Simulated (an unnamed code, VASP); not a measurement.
Ga2O3: VASP beside the unnamed code

Contents of INCAR:

```
PREC     = Accurate       # precision mode
ENCUT    = 600            # plane-wave cutoff, eV
EDIFF    = 1E-6           # SCF threshold, eV
ISMEAR   = 0              # smearing method
SIGMA    = 0.05           # smearing width, eV
LREAL    = F              # projectors in reciprocal space
LASPH    = T              # aspherical terms in the spheres
NELM     = 120            # most SCF steps
ALGO     = Normal         # electronic algorithm
ISIF     = 2              # what is computed and relaxed
LWAVE    = F              # write WAVECAR
LCHARG   = F              # write CHGCAR
GGA      = PE             # functional
NBANDS   = 55             # bands
GGA_COMPAT= F            
KPAR     = 4
```

File KPOINTS:

```
regular mesh
0
Gamma
  10 10 6
```

The input POSCAR:

```
Ga2O3
1.0
    6.2274305652     -1.5417565232      0.0120670631
    6.2274305652      1.5417565232      0.0120670631
   -1.4027234639      0.0000000000      5.9930789036
Ga O
4 6
Direct
    0.0899134338      0.0899134338      0.7947233214
    0.9100865662      0.9100865662      0.2052766786
    0.6585007298      0.6585007298      0.3141978958
    0.3414992702      0.3414992702      0.6858021042
    0.1634883771      0.1634883771      0.1092060624
    0.8365116229      0.8365116229      0.8907939376
    0.1737013129      0.1737013129      0.5643594349
    0.8262986871      0.8262986871      0.4356405651
    0.4960195696      0.4960195696      0.2566813611
    0.5039804304      0.5039804304      0.7433186389
```

Input for the unnamed code:

```yaml
crystal:
  lattice:
    - [6.2274305652, -1.5417565232, 0.0120670631]
    - [6.2274305652, 1.5417565232, 0.0120670631]
    - [-1.4027234639, 0.0, 5.9930789036]
  atoms:
    - { symbol: Ga, position: [0.0899134338, 0.0899134338, 0.7947233214] }
    - { symbol: Ga, position: [0.9100865662, 0.9100865662, 0.2052766786] }
    - { symbol: Ga, position: [0.6585007298, 0.6585007298, 0.3141978958] }
    - { symbol: Ga, position: [0.3414992702, 0.3414992702, 0.6858021042] }
    - { symbol: O, position: [0.1634883771, 0.1634883771, 0.1092060624] }
    - { symbol: O, position: [0.8365116229, 0.8365116229, 0.8907939376] }
    - { symbol: O, position: [0.1737013129, 0.1737013129, 0.5643594349] }
    - { symbol: O, position: [0.8262986871, 0.8262986871, 0.4356405651] }
    - { symbol: O, position: [0.4960195696, 0.4960195696, 0.2566813611] }
    - { symbol: O, position: [0.5039804304, 0.5039804304, 0.7433186389] }
basis:
  ecutwfc: 420
kpoints:
  mp_grid: { grid: [10, 10, 6] }
hamiltonian:
  xc: pbe
scf:
  occupations: { method: gaussian, width: 0.05 }
output:
  forces: true
  stress: true
  eigenvalues: true
```

Change from the starting cell: strain +0.000 along x and y, +0.050 along z, atoms carried along.

Alike in both runs: task single point; functional PBE; k mesh 10 × 10 × 6; occupations gaussian, width 0.05 eV; no spin polarisation.

|  | VASP | unnamed code |
| --- | --- | --- |
| version | VASP 6.6.1 | unnamed code |
| potentials or method | VASP PAW PBE potentials, release 64 (Ga_d, O) | scalar-relativistic, plane waves, PAW |
| plane-wave cutoff (eV) | 600 | 420 |
| valence electrons in the cell | 88 | 88 |

```tsv
	VASP	unnamed code	unnamed code less VASP
gap on the k mesh at the Fermi level (eV)	1.50	1.52	+0.018
least direct gap on the mesh (eV)	1.67	1.69	+0.018
pressure (GPa)	-7.2	-7.5	-0.38
traceless stress, the component that is largest in VASP (GPa)	-8.50	-8.50	+0.009
rms of the force components (eV/Å)	0.223	0.224	+0.0015
```

Atom by atom the forces differ by 0.009 eV/Å (rms over components). The functional is the same, so the differences come from potentials, cutoffs and numerics.

Time and hardware:

- unnamed code: 18 s of wall time on 2 threads of an Intel Xeon Platinum 8488C (Sapphire Rapids), started by `dft run input.yaml --threads 2 --pin off --max-ram 5120MiB --backend cpu --events-out ev --progress --plain --runs-dir out`.

Each time is that of a single run on a shared host, so it is rough. A run may also have computed things that aren't shown. The unnamed code was a development build. These times show the scale of the cost.
